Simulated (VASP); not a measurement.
# CO2 in VASP: further runs, part 2 of 2

VASP 6.6.1.

## 3. Single point, r2SCAN

This run uses another cell than the first one, of 9.19 Å³/atom.

File POSCAR:

```
CO2
1.0
    5.0742333369      0.0000000000      0.0000000000
    0.0000000000      5.0896574846      0.0000000000
    0.0000000000      0.0000000000      2.1354752865
C O
2 4
Direct
    0.5000000000      0.5000000000      0.5000000000
    0.0000000000      0.0000000000      0.0000000000
    0.3611075239      0.3626716505      0.0000000000
    0.8611075239      0.1373283495      0.5000000000
    0.1388924761      0.8626716505      0.5000000000
    0.6388924761      0.6373283495      0.0000000000
```

File INCAR.step1:

```
PREC     = Accurate       # precision mode
ENCUT    = 660            # plane-wave cutoff, eV
ISMEAR   = 0              # smearing method
SIGMA    = 0.1            # smearing width, eV
LREAL    = False          # projectors in reciprocal space
LASPH    = True           # aspherical terms in the spheres
NELM     = 120            # most SCF steps
NBANDS   = 25             # bands
GGA      = PE             # functional
ALGO     = Normal         # electronic algorithm
EDIFF    = 1E-5           # SCF threshold, eV
LWAVE    = True           # write WAVECAR
LCHARG   = False          # write CHGCAR
GGA_COMPAT= False
```

File INCAR.step2:

```
PREC     = Accurate       # precision mode
ENCUT    = 660            # plane-wave cutoff, eV
EDIFF    = 1E-6           # SCF threshold, eV
ISMEAR   = 0              # smearing method
SIGMA    = 0.1            # smearing width, eV
LREAL    = False          # projectors in reciprocal space
LASPH    = True           # aspherical terms in the spheres
NELM     = 120            # most SCF steps
ALGO     = Normal         # electronic algorithm
ISIF     = 2              # what is computed and relaxed
LWAVE    = False          # write WAVECAR
LCHARG   = False          # write CHGCAR
METAGGA  = R2SCAN         # meta-GGA
LMIXTAU  = True         
NBANDS   = 25             # bands
ISTART   = 1            
GGA_COMPAT= False
```

File KPOINTS:

```
regular mesh
0
Gamma
  6 6 8
```

Potentials or basis: VASP PAW PBE potentials, release 64 (C, O).

The run is started by

```console
$ cat potpaw_PBE.64/C/POTCAR potpaw_PBE.64/O/POTCAR > POTCAR
$ cp INCAR.step1 INCAR
$ mpirun -np 1 vasp_std > vasp.out
$ cp INCAR.step2 INCAR
$ mpirun -np 1 vasp_std > vasp.out
```

OUTCAR:

```text
PREC = Accurate
   ENCUT = 660
   EDIFF = 1E-6
   ISMEAR = 0
   LREAL = False
   LASPH = True
   NELM = 120
   ISIF = 2
   METAGGA = R2SCAN
   ISTART = 1

 ion  position               nearest neighbor table
   1  0.500  0.500  0.500-   3 1.46   6 1.46   3 1.46   6 1.46
   2  0.000  0.000  0.000-   4 1.46   5 1.46   4 1.46   5 1.46
   3  0.361  0.363  0.000-   1 1.46   1 1.46
   4  0.861  0.137  0.500-   2 1.46   2 1.46
   5  0.139  0.863  0.500-   2 1.46   2 1.46
   6  0.639  0.637  0.000-   1 1.46   1 1.46

[... 882 lines left out ...]
  -------------------------------------------------------------------------------------
  Total        0.0770404      0.0773636      0.7726829      0.0000000      0.0000000      0.0000000
  in kB        2.2380796      2.2474690     22.4470024      0.0000000      0.0000000      0.0000000
  external PRESSURE =       8.9775170 kB  Pullay stress =       0.0000000 kB

 VOLUME and BASIS-vectors are now :
 -----------------------------------------------------------------------------
  energy-cutoff  :      660.00
  volume of cell :       55.15
      direct lattice vectors                 reciprocal lattice vectors
     5.074233337  0.000000000  0.000000000     0.197074106  0.000000000  0.000000000
     0.000000000  5.089657485  0.000000000     0.000000000  0.196476876  0.000000000
     0.000000000  0.000000000  2.135475287     0.000000000  0.000000000  0.468279828

 POSITION                                       TOTAL-FORCE (eV/Angst)
 -----------------------------------------------------------------------------------
      2.53712      2.54483      1.06774         0.000000      0.000000      0.000000
      0.00000      0.00000      0.00000         0.000000      0.000000      0.000000
      1.83234      1.84587      0.00000        -0.135005     -0.134468     -0.000000
      4.36946      0.69895      1.06774        -0.135005      0.134468      0.000000
      0.70477      4.39070      1.06774         0.135005     -0.134468      0.000000
      3.24189      3.24378      0.00000         0.135005      0.134468      0.000000
 -----------------------------------------------------------------------------------
    total drift:                                0.000000      0.000000     -0.000000

  FREE ENERGIE OF THE ION-ELECTRON SYSTEM (eV)
  ---------------------------------------------------
  free  energy   TOTEN  =       -42.6192274643 eV

  energy  without entropy=      -42.6192274643  energy(sigma->0) =      -42.61922746
```

It took 10 min on 1 thread of Intel Xeon 8259CL, shared host; peak memory 0.28 GiB.

Results:

```
Free energy            : -42.6192 eV
Pressure               : 0.9 GPa
Largest force          : 0.191 eV/Å
Band gap on the k mesh : 0.95 eV (least direct gap 1.40 eV)
```

Forces in eV/Å, atoms in the order of the input:
```
C    0.000  0.000  0.000
C    0.000  0.000  0.000
O   -0.135 -0.134  0.000
O   -0.135  0.134  0.000
O    0.135 -0.134  0.000
O    0.135  0.134  0.000
```

Stress tensor (GPa, compression positive):
```
0.22 0.00 0.00
0.00 0.22 0.00
0.00 0.00 2.24
```

Caveat: the PAW data sets were made with another functional, which shifts forces and pressure a little.

## 4. Single point, r2SCAN

This run uses another cell than the first one, of 9.20 Å³/atom.

File POSCAR:

```
CO2
1.0
    5.0754227511      0.0000000000      0.0000000000
    0.0000000000      5.0924746618      0.0000000000
    0.0000000000      0.0000000000      2.1346315729
C O
2 4
Direct
    0.5000000000      0.5000000000      0.5000000000
    0.0000000000      0.0000000000      0.0000000000
    0.3611205424      0.3626757783      0.0000000000
    0.8611205424      0.1373242217      0.5000000000
    0.1388794576      0.8626757783      0.5000000000
    0.6388794576      0.6373242217      0.0000000000
```

File INCAR.step1:

```
SYSTEM = CO2
ALGO = Normal
EDIFF = 1E-5
ENCUT = 660
GGA = PE
GGA_COMPAT = .False.
ISMEAR = 0
LASPH = .True.
LCHARG = .False.
LREAL = .False.
LWAVE = .True.
NBANDS = 25
NELM = 120
PREC = Accurate
SIGMA = 0.02
```

File INCAR.step2:

```
SYSTEM = CO2
ALGO = Normal
EDIFF = 1E-6
ENCUT = 660
GGA_COMPAT = .False.
ISIF = 2
ISMEAR = 0
ISTART = 1
LASPH = .True.
LCHARG = .True.
LELF = .True.
LMIXTAU = .True.
LREAL = .False.
LVHAR = .True.
LWAVE = .False.
METAGGA = R2SCAN
NBANDS = 25
NELM = 120
PREC = Accurate
SIGMA = 0.02
```

File KPOINTS:

```
k-points
0
Gamma
  6 6 12
  0 0 0
```

The run is started by

```console
$ cat potpaw_PBE.64/C/POTCAR potpaw_PBE.64/O/POTCAR > POTCAR
$ cp INCAR.step1 INCAR
$ mpirun -np 1 vasp_std > vasp.out
$ cp INCAR.step2 INCAR
$ mpirun -np 1 vasp_std > vasp.out
```

Wall time 14 min (1 thread of Intel Xeon 8259CL, shared host); peak memory 0.31 GiB.

The run converged. Its results:

```yaml
Free_energy: -42.6189 eV
Pressure: 1.0 GPa
Largest_force: 0.176 eV/Å
Band_gap_on_the_k_mesh: 0.95 eV (least direct gap 1.41 eV)
```

Forces in eV/Å, atoms in the order of the input:
```
C    0.000  0.000  0.000
C    0.000  0.000  0.000
O   -0.125 -0.124  0.000
O   -0.125  0.124  0.000
O    0.125 -0.124  0.000
O    0.125  0.124  0.000
```

Stress tensor (GPa, compression positive):
```
0.15 0.00 0.00
0.00 0.14 0.00
0.00 0.00 2.69
```

Levels at points of the mesh, in eV from the valence-band top:
```csv
k point,band 12,band 13,band 14,band 15,band 16,band 17,band 18,band 19,band 20,band 21
"(0.00, 0.00, 0.00)",-2.77,-2.76,-1.91,0.00,0.00,5.46,5.80,5.82,8.23,11.34
"(0.50, 0.00, 0.00)",-3.31,-2.81,-2.81,0.00,0.00,5.64,5.64,7.10,7.10,10.98
"(0.00, 0.50, 0.00)",-3.30,-2.82,-2.82,0.00,0.00,5.65,5.65,7.09,7.09,11.00
"(0.50, 0.50, 0.00)",-2.77,-2.70,-2.70,0.00,0.00,5.46,5.46,6.99,6.99,10.83
"(0.00, 0.00, 0.50)",-2.60,-1.08,-1.08,-1.04,-1.04,1.60,1.60,5.93,5.93,13.30
"(0.50, 0.00, 0.50)",-2.67,-0.97,-0.97,-0.46,-0.46,0.95,0.95,6.10,6.10,12.83
"(0.00, 0.50, 0.50)",-2.66,-0.98,-0.98,-0.46,-0.46,0.95,0.95,6.09,6.09,12.84
"(0.50, 0.50, 0.50)",-2.67,-1.12,-1.12,-0.91,-0.91,1.60,1.60,5.97,5.97,13.13
```

Caveat: the PAW data sets were made with another functional, which shifts forces and pressure a little. A k mesh can miss the band edges.

## 5. Single point, r2SCAN

This run uses another cell than the first one, of 9.20 Å³/atom.

POSCAR is that of step 4.

File INCAR.step1:

```
PREC = Accurate ; ENCUT = 520
ISMEAR = 0 ; SIGMA = 0.02
LREAL = False ; LASPH = True
NELM = 80 ; NBANDS = 25
GGA = PE ; ALGO = Normal
EDIFF = 1E-4 ; LWAVE = True
LCHARG = False
```

File INCAR.step2:

```
PREC = Accurate ; ENCUT = 520
EDIFF = 1E-6 ; ISMEAR = 0
SIGMA = 0.02 ; LREAL = False
LASPH = True ; NELM = 80
ALGO = Normal ; ISIF = 2
LWAVE = False ; LCHARG = False
METAGGA = R2SCAN ; LMIXTAU = True
NBANDS = 25 ; ISTART = 1
```

File KPOINTS:

```
Automatic mesh
0
Gamma
  6 6 12
```

The run is started by

```console
$ cat potpaw_PBE.64/C/POTCAR potpaw_PBE.64/O/POTCAR > POTCAR
$ cp INCAR.step1 INCAR
$ mpirun -np 1 vasp_std > vasp.out
$ cp INCAR.step2 INCAR
$ mpirun -np 1 vasp_std > vasp.out
```

Wall time 2.9 min (1 thread of Intel Xeon 6975P-C (Granite Rapids), shared host); peak memory 0.24 GiB.

It converged, with:

```
Free energy            : -42.5797 eV
Pressure               : 1.6 GPa
Largest force          : 0.204 eV/Å
Band gap on the k mesh : 0.95 eV (least direct gap 1.41 eV)
```

Forces on the atoms (eV/Å):
```
C    0.000  0.000  0.000
C    0.000  0.000  0.000
O   -0.145 -0.144  0.000
O   -0.145  0.144  0.000
O    0.145 -0.144  0.000
O    0.145  0.144  0.000
```

Stress tensor (GPa, compression positive):
```
0.67 0.00 0.00
0.00 0.66 0.00
0.00 0.00 3.43
```

Levels at points of the mesh, in eV from the valence-band top:
| k point | band 14 | band 15 | band 16 | band 17 | band 18 | band 19 |
| --- | --- | --- | --- | --- | --- | --- |
| (0.00, 0.00, 0.00) | -1.91 | 0.00 | 0.00 | 5.46 | 5.80 | 5.82 |
| (0.50, 0.00, 0.00) | -2.81 | 0.00 | 0.00 | 5.64 | 5.64 | 7.10 |
| (0.00, 0.50, 0.00) | -2.82 | 0.00 | 0.00 | 5.65 | 5.65 | 7.09 |
| (0.50, 0.50, 0.00) | -2.70 | 0.00 | 0.00 | 5.46 | 5.46 | 6.99 |
| (0.00, 0.00, 0.50) | -1.08 | -1.05 | -1.05 | 1.59 | 1.59 | 5.92 |
| (0.50, 0.00, 0.50) | -0.98 | -0.46 | -0.46 | 0.95 | 0.95 | 6.09 |
| (0.00, 0.50, 0.50) | -0.98 | -0.46 | -0.46 | 0.95 | 0.95 | 6.09 |
| (0.50, 0.50, 0.50) | -1.12 | -0.92 | -0.92 | 1.60 | 1.60 | 5.97 |

Caveat: the PAW data sets were made with another functional, which shifts forces and pressure a little. A k mesh can miss the band edges.

## 6. Summary

| cell | k mesh | cutoff (eV) | smearing | gap on the mesh (eV) | pressure (GPa) | largest force (eV/Å) |
| --- | --- | --- | --- | --- | --- | --- |
| a = 4.053, b = 4.053, c = 2.725 Å, 6 atoms, atomic positions A | 4 × 4 × 6 | 660 | gaussian 0.1 eV | 0.20 | -43.3 | 0.63 |
| a = 5.074, b = 5.090, c = 2.135 Å, 6 atoms, atomic positions B | 6 × 6 × 8 | 660 | gaussian 0.1 eV | 0.95 | 0.9 | 0.19 |
| a = 5.075, b = 5.092, c = 2.135 Å, 6 atoms, atomic positions B | 6 × 6 × 12 | 660 | gaussian 0.02 eV | 0.95 | 1.0 | 0.18 |
| a = 5.075, b = 5.092, c = 2.135 Å, 6 atoms, atomic positions B | 6 × 6 × 12 | 520 | gaussian 0.02 eV | 0.95 | 1.6 | 0.20 |

Alike in all rows: task single point; level r2SCAN; potentials or basis VASP PAW PBE potentials, release 64 (C, O); no spin polarisation.

Caveats: the PAW data sets were made with another functional, which shifts forces and pressure a little; the cell stands under tension (at least some runs).

Absolute energies hang on the potentials; compare differences alone.
